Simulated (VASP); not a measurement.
# BaLiMnF (P4/nmm) in VASP: single point with PBE

Aim: the single point of BaLiMnF with PBE.

Program: VASP 6.6.1. These are calculated values, not measurements. Logs are shortened: lines on timing, memory, paths and dates and some standing lists are left out, and cuts for length are marked.

## Step 1: The cell of the first run

Symmetry: P4/nmm, No. 129, tetragonal system. The conventional cell has a = 4.097 Å, b = 4.097 Å, c = 9.570 Å, α = 90.00°, β = 90.00°, γ = 90.00°. Within 3.5 Å of Ba (site symmetry 4mm) lie 4 F at 2.63 Å and 4 Li at 3.38 Å. Mn (site symmetry -4m2) has 4 Li at 2.47 Å and 4 Mn at 2.90 Å within 3.3 Å. Li (site symmetry 4mm) has 4 Mn at 2.47 Å and 4 Ba at 3.38 Å within 3.4 Å. F (site symmetry -4m2) has 4 Ba at 2.63 Å and 4 F at 2.90 Å within 3.5 Å.

## Step 2: Single point, PBE

File INCAR:

```
PREC     = Accurate       # precision mode
ENCUT    = 880            # plane-wave cutoff, eV
EDIFF    = 1E-6           # SCF threshold, eV
ISMEAR   = -1             # smearing method
SIGMA    = 0.0391         # smearing width, eV
LREAL    = F              # projectors in reciprocal space
LASPH    = T              # aspherical terms in the spheres
NELM     = 120            # most SCF steps
ALGO     = Normal         # electronic algorithm
ISIF     = 2              # what is computed and relaxed
LWAVE    = F              # write WAVECAR
LCHARG   = T              # write CHGCAR
GGA      = PE             # functional
LELF     = T              # ELF
LVHAR    = T            
NBANDS   = 45             # bands
GGA_COMPAT= F
```

File KPOINTS:

```
regular mesh
0
Gamma
  4 4 2
```

File POSCAR:

```
BaLiMnF
1.0
    4.0973319764      0.0000000000      0.0000000000
    0.0000000000      4.0973319764      0.0000000000
    0.0000000000      0.0000000000      9.5700149791
Ba Mn Li F
2 2 2 2
Direct
    0.2500000000      0.2500000000      0.3268479812
    0.7500000000      0.7500000000      0.6731520188
    0.2500000000      0.7500000000      0.0000000000
    0.7500000000      0.2500000000      0.0000000000
    0.7500000000      0.7500000000      0.1442574857
    0.2500000000      0.2500000000      0.8557425143
    0.2500000000      0.7500000000      0.5000000000
    0.7500000000      0.2500000000      0.5000000000
```

Potentials or basis: VASP PAW PBE potentials, release 64 (Ba_sv, Mn_sv, Li_sv, F).

Command:

```console
cat potpaw_PBE.64/Ba_sv/POTCAR potpaw_PBE.64/Mn_sv/POTCAR potpaw_PBE.64/Li_sv/POTCAR potpaw_PBE.64/F/POTCAR > POTCAR
mpirun -np 1 vasp_std > vasp.out
```

OUTCAR:

```text
PREC = Accurate
   ENCUT = 880
   EDIFF = 1E-6
   ISMEAR = -1
   LREAL = F
   LASPH = T
   NELM = 120
   ISIF = 2
   GGA = PE

 ion  position               nearest neighbor table
   1  0.250  0.250  0.327-   7 2.63   8 2.63   7 2.63   8 2.63   5 3.38   5 3.38   5 3.38   5 3.38
                             4 3.74   3 3.74   4 3.74   3 3.74   2 4.40   2 4.40   2 4.40   2 4.40
   2  0.750  0.750  0.673-   7 2.63   8 2.63   8 2.63   7 2.63   6 3.38   6 3.38   6 3.38   6 3.38
                             3 3.74   4 3.74   4 3.74   3 3.74   1 4.40   1 4.40   1 4.40   1 4.40
   3  0.250  0.750  0.000-   5 2.47   6 2.47   6 2.47   5 2.47   1 3.74   1 3.74   2 3.74   2 3.74

   4  0.750  0.250  0.000-   5 2.47   6 2.47   5 2.47   6 2.47   2 3.74   1 3.74   1 3.74   2 3.74

   5  0.750  0.750  0.144-   3 2.47   4 2.47   4 2.47   3 2.47   1 3.38   1 3.38   1 3.38   1 3.38

   6  0.250  0.250  0.856-   3 2.47   4 2.47   3 2.47   4 2.47   2 3.38   2 3.38   2 3.38   2 3.38

   7  0.250  0.750  0.500-   1 2.63   2 2.63   1 2.63   2 2.63
   8  0.750  0.250  0.500-   1 2.63   2 2.63   2 2.63   1 2.63

  LATTYP: Found a simple tetragonal cell.
 ALAT       =     4.0973319764
 C/A-ratio  =     2.3356699028

  Lattice vectors:

 A1 = (   4.0973319764,   0.0000000000,   0.0000000000)
 A2 = (   0.0000000000,   4.0973319764,   0.0000000000)
 A3 = (   0.0000000000,   0.0000000000,   9.5700149791)

Analysis of symmetry for initial positions (statically):
=====================================================================
 Subroutine PRICEL returns:
 Original cell was already a primitive cell.

 Routine SETGRP: Setting up the symmetry group for a
 simple tetragonal supercell.

 Subroutine GETGRP returns: Found 16 space group operations
 (whereof  4 operations were pure point group operations)
 out of a pool of 16 trial point group operations.

The static configuration has the point symmetry C_2h.
 The point group associated with its full space group is D_4h.

Analysis of symmetry for dynamics (positions and initial velocities):
=====================================================================
 Subroutine PRICEL returns:
 Original cell was already a primitive cell.

 Routine SETGRP: Setting up the symmetry group for a
 simple tetragonal supercell.

 Subroutine GETGRP returns: Found 16 space group operations
 (whereof  4 operations were pure point group operations)
 out of a pool of 16 trial point group operations.

The dynamic configuration has the point symmetry C_2h.
 The point group associated with its full space group is D_4h.

 Subroutine INISYM returns: Found 16 space group operations
 (whereof  4 operations are pure point group operations),
 and found     1 'primitive' translations

----------------------------------------------------------------------------------------

                                     Primitive cell

  volume of cell :     160.6626

  direct lattice vectors                    reciprocal lattice vectors
     4.097331976  0.000000000  0.000000000     0.244061259  0.000000000  0.000000000
     0.000000000  4.097331976  0.000000000     0.000000000  0.244061259  0.000000000
     0.000000000  0.000000000  9.570014979     0.000000000  0.000000000  0.104493044

  length of vectors
     4.097331976  4.097331976  9.570014979     0.244061259  0.244061259  0.104493044

  position of ions in fractional coordinates (direct lattice)
     0.250000000  0.250000000  0.326847981
     0.750000000  0.750000000  0.673152019
     0.250000000  0.750000000  0.000000000
     0.750000000  0.250000000  0.000000000
     0.750000000  0.750000000  0.144257486
     0.250000000  0.250000000  0.855742514
     0.250000000  0.750000000  0.500000000
     0.750000000  0.250000000  0.500000000

  ion indices of the primitive-cell ions
   primitive index   ion index
                 1           1
                 2           2
                 3           3
                 4           4
                 5           5
                 6           6
                 7           7
                 8           8

----------------------------------------------------------------------------------------

 KPOINTS: regular mesh

Automatic generation of k-mesh.
 Grid dimensions read from file:
 generate k-points for:    4    4    2

 Generating k-lattice:

  Cartesian coordinates                     Fractional coordinates (reciprocal lattice)
     0.061015315  0.000000000  0.000000000     0.250000000  0.000000000  0.000000000
     0.000000000  0.061015315  0.000000000     0.000000000  0.250000000  0.000000000
     0.000000000  0.000000000  0.052246522     0.000000000  0.000000000  0.500000000

  Length of vectors
     0.061015315  0.061015315  0.052246522

  Shift w.r.t. Gamma in fractional coordinates (k-lattice)
     0.000000000  0.000000000  0.000000000

 Subroutine IBZKPT returns following result:
 ===========================================

 Found     12 irreducible k-points:

 Following reciprocal coordinates:
            Coordinates               Weight
  0.000000  0.000000  0.000000      1.000000
  0.250000  0.000000  0.000000      4.000000
  0.500000  0.000000  0.000000      2.000000
  0.250000  0.250000  0.000000      4.000000
  0.500000  0.250000  0.000000      4.000000
  0.500000  0.500000  0.000000      1.000000
  0.000000  0.000000  0.500000      1.000000
  0.250000  0.000000  0.500000      4.000000
  0.500000  0.000000  0.500000      2.000000
  0.250000  0.250000  0.500000      4.000000
  0.500000  0.250000  0.500000      4.000000
  0.500000  0.500000  0.500000      1.000000
   k-points           NKPTS =     12   k-points in BZ     NKDIM =     12   number of bands    NBANDS=     45
   number of dos      NEDOS =    301   number of ions     NIONS =      8
   total plane-waves  NPLWV = 153600
   dimension x,y,z NGX =    40 NGY =   40 NGZ =   96
   dimension x,y,z NGXF=    80 NGYF=   80 NGZF=  192
   ions per type =               2   2   2   2
   NGX,Y,Z   is equivalent  to a cutoff of  16.23, 16.23, 16.68 a.u.
   NGXF,Y,Z  is equivalent  to a cutoff of  32.46, 32.46, 33.35 a.u.
 SYSTEM =  unknown system
   PREC   = accura    normal or accurate (medium, high low for compatibility)
   ISTART =      0    job   : 0-new  1-cont  2-samecut
   ICHARG =      2    charge: 1-file 2-atom 10-const
   ISPIN  =      1    spin polarized calculation?
   LNONCOLLINEAR =      F non collinear calculations
   LSORBIT =      F    spin-orbit coupling
   LASPH  =      T    aspherical Exc in radial PAW
   ENCUT  =  880.0 eV  64.68 Ry    8.04 a.u.   9.91  9.91 23.15*2*pi/ulx,y,z
   NELM   =    120;   NELMIN=  2; NELMDL= -5     # of ELM steps
   EDIFF  = 0.1E-05   stopping-criterion for ELM
   LREAL  =      F    real-space projection
   EDIFFG = 0.1E-04   stopping-criterion for IOM
   NSW    =      0    number of steps for IOM
   IBRION =     -1    ionic relax: 0-MD 1-quasi-New 2-CG
   NFREE  =      0    steps in history (QN), initial steepest desc. (CG)
   ISIF   =      2    stress and relaxation
   ISYM   =      2    0-nonsym 1-usesym 2-fastsym
   POTIM  = 0.5000    time-step for ionic-motion
   TEBEG  =    0.0;   TEEND  =   0.0 temperature during run
   PSTRESS=    0.0 pullay stress
   NELECT =      70.0000    total number of electrons
   NUPDOWN=      -1.0000    fix difference up-down
   EMIN   =  10.00;   EMAX   =-10.00  energy-range for DOS
   EFERMI =   0.00;   METHOD = LEGACY
   ISMEAR =    -1;   SIGMA  =   0.04  broadening in eV -4-tet -1-fermi 0-gaus
   EFERMI_NEDOS =   21; number of points for ismear=-14 and -15
   IALGO  =     38    algorithm
   IMIX   =      4    mixing-type and parameters
     AMIX     =   0.40;   BMIX     =  1.00
     AMIX_MAG =   1.60;   BMIX_MAG =  1.00
  volume/ion in A,a.u.               =      20.08       135.53
  Fermi-wavevector in a.u.,A,eV,Ry     =   1.241088  2.345316 20.957042  1.540299
  Thomas-Fermi vector in A             =   2.375501
   LORBIT       =      0    0 simple, 1 ext, 2 COOP (PROOUT), +10 PAW based schemes
   GGA     = PE    functional components
   LHFCALC =     F    Hartree Fock is set to
   AEXX    =    0.0000 exact exchange contribution
   IVDW    =     0    specifies the selected vdW correction
   LEPSILON=     F    determine dielectric tensor
   LRPA    =     F    only Hartree local field effects (RPA)
 non-spin polarized calculation
  energy-cutoff  :      880.00
  volume of cell :      160.66
 maximum number of plane-waves:      9548
 NGX is ok and might be reduce to    40
   NGX = 19   NGY = 19   NGZ = 47

 number of electron      69.9999995 magnetization

 Free energy of the ion-electron system (eV)
  ---------------------------------------------------
  ext. energy  EPLUGINS =         0.00000000
  ---------------------------------------------------
  free energy    TOTEN  =       -34.96884154 eV

  energy without entropy =      -34.91511470  energy(sigma->0) =      -34.94197812

 E-fermi :   3.9383     XC(G=0):  -9.3000

 val. band max:        3.9234516494   @ k =   0.5000   0.2500   0.0000
 cond. band min:       3.9680964824   @ k =   0.5000   0.0000   0.0000
 fundamental gap:      0.0446448331
 Fermi energy:         3.9383320984

 k-point     1 :       0.0000    0.0000    0.0000
  band No.  band energies     occupation
      1     -74.7807      2.00000
      2     -74.7668      2.00000
      3     -43.6294      2.00000
      4     -43.6294      2.00000
      5     -43.5561      2.00000
      6     -43.5561      2.00000
[... 37 lines left out ...]
     44       6.2577      0.00000
     45       8.3014      0.00000

 k-point     2 :       0.2500    0.0000    0.0000
  band No.  band energies     occupation
      1     -74.7787      2.00000
      2     -74.7688      2.00000
      3     -43.6200      2.00000
      4     -43.6187      2.00000
      5     -43.5683      2.00000
      6     -43.5669      2.00000
[... 37 lines left out ...]
     44       6.9422      0.00000
     45       7.5847      0.00000

 k-point     3 :       0.5000    0.0000    0.0000
  band No.  band energies     occupation
      1     -74.7737      2.00000
      2     -74.7737      2.00000
      3     -43.5955      2.00000
      4     -43.5955      2.00000
      5     -43.5928      2.00000
      6     -43.5928      2.00000
[... 37 lines left out ...]
     44       6.9092      0.00000
     45       7.3384      0.00000

 k-point     4 :       0.2500    0.2500    0.0000
  band No.  band energies     occupation
      1     -74.7772      2.00000
      2     -74.7702      2.00000
      3     -43.6353      2.00000
      4     -43.5988      2.00000
      5     -43.5896      2.00000
      6     -43.5528      2.00000
[... 325 lines left out ...]
     44       6.9576      0.00000
     45       7.3415      0.00000

 k-point    11 :       0.5000    0.2500    0.5000
  band No.  band energies     occupation
      1     -74.7737      2.00000
      2     -74.7737      2.00000
      3     -43.6271      2.00000
      4     -43.6271      2.00000
      5     -43.5623      2.00000
      6     -43.5623      2.00000
[... 37 lines left out ...]
     44       6.5971      0.00000
     45       8.2502      0.00000

 k-point    12 :       0.5000    0.5000    0.5000
  band No.  band energies     occupation
      1     -74.7737      2.00000
      2     -74.7737      2.00000
      3     -43.6411      2.00000
      4     -43.6411      2.00000
      5     -43.5495      2.00000
      6     -43.5495      2.00000
[... 37 lines left out ...]
     44       5.8751      0.00000
     45       9.5032      0.00000

------------------------ aborting loop because EDIFF is reached ----------------------------------------

  FORCE on cell =-STRESS in cart. coord.  units (eV):
  Direction    XX          YY          ZZ          XY          YZ          ZX
  --------------------------------------------------------------------------------------
  -------------------------------------------------------------------------------------
  Total        0.5635640      0.5635640      0.7928343      0.0000000     -0.0000000      0.0000000
  in kB        5.6200332      5.6200332      7.9063875      0.0000000     -0.0000000      0.0000000
  external PRESSURE =       6.3821513 kB  Pullay stress =       0.0000000 kB

 VOLUME and BASIS-vectors are now :
 -----------------------------------------------------------------------------
  energy-cutoff  :      880.00
  volume of cell :      160.66
      direct lattice vectors                 reciprocal lattice vectors
     4.097331976  0.000000000  0.000000000     0.244061259  0.000000000  0.000000000
     0.000000000  4.097331976  0.000000000     0.000000000  0.244061259  0.000000000
     0.000000000  0.000000000  9.570014979     0.000000000  0.000000000  0.104493044

 POSITION                                       TOTAL-FORCE (eV/Angst)
 -----------------------------------------------------------------------------------
      1.02433      1.02433      3.12794         0.000000      0.000000     -0.139281
      3.07300      3.07300      6.44207         0.000000      0.000000      0.139281
      1.02433      3.07300      0.00000         0.000000     -0.000000      0.000000
      3.07300      1.02433      0.00000        -0.000000      0.000000      0.000000
      3.07300      3.07300      1.38055         0.000000      0.000000     -0.007543
      1.02433      1.02433      8.18947         0.000000      0.000000      0.007543
      1.02433      3.07300      4.78501         0.000000      0.000000     -0.000000
      3.07300      1.02433      4.78501         0.000000      0.000000     -0.000000
 -----------------------------------------------------------------------------------
    total drift:                                0.000000      0.000000      0.000000

  FREE ENERGIE OF THE ION-ELECTRON SYSTEM (eV)
  ---------------------------------------------------
  free  energy   TOTEN  =       -34.9688415427 eV

  energy  without entropy=      -34.9151146992  energy(sigma->0) =      -34.94197812
```

Run time: 4.3 min. Hardware: 1 thread of Intel Xeon Platinum 8375C at 2.90GHz (Ice Lake), shared host; peak memory 0.5 GiB.

What came out:

```
Free energy            : -34.9688 eV
Pressure               : 0.6 GPa
Largest force          : 0.139 eV/Å
Band gap on the k mesh : zero (bands 35 and 36 overlap by 0.57 eV)
```

Forces on the atoms (eV/Å):
```
Ba   0.000  0.000 -0.139
Ba   0.000  0.000  0.139
Mn   0.000  0.000  0.000
Mn   0.000  0.000  0.000
Li   0.000  0.000 -0.008
Li   0.000  0.000  0.008
F    0.000  0.000  0.000
F    0.000  0.000  0.000
```

Levels at points of the mesh, in eV from the Fermi level:
| k point | band 31 | band 32 | band 33 | band 34 | band 35 | band 36 | band 37 | band 38 | band 39 | band 40 |
| --- | --- | --- | --- | --- | --- | --- | --- | --- | --- | --- |
| (0.00, 0.00, 0.00) | -0.92 | -0.89 | -0.89 | -0.14 | 0.32 | 0.32 | 0.45 | 0.68 | 1.19 | 1.28 |
| (0.50, 0.00, 0.00) | -0.64 | -0.64 | -0.61 | -0.61 | -0.25 | -0.25 | 0.03 | 0.03 | 0.94 | 0.94 |
| (0.50, 0.50, 0.00) | -0.56 | -0.56 | -0.14 | -0.14 | -0.06 | -0.06 | 0.50 | 0.50 | 0.55 | 0.55 |
| (0.00, 0.00, 0.50) | -1.16 | -0.88 | -0.88 | -0.05 | 0.32 | 0.32 | 0.65 | 0.68 | 1.19 | 1.45 |
| (0.50, 0.00, 0.50) | -0.67 | -0.67 | -0.61 | -0.61 | -0.25 | -0.25 | 0.03 | 0.03 | 1.03 | 1.03 |
| (0.50, 0.50, 0.50) | -0.54 | -0.54 | -0.18 | -0.18 | -0.06 | -0.06 | 0.50 | 0.50 | 0.56 | 0.56 |

Caveat: the k points lie up to 0.38 Å⁻¹ apart, too coarse for converged energies and pressures of a metal; spin-orbit coupling is left out, which moves the levels of the heavy elements; the run has no spin polarisation. Spin polarisation is off, so any magnetic state and its effect on volume and gap are missing.

The gap in the log of VASP goes by the Fermi energy; the results here count the filled bands.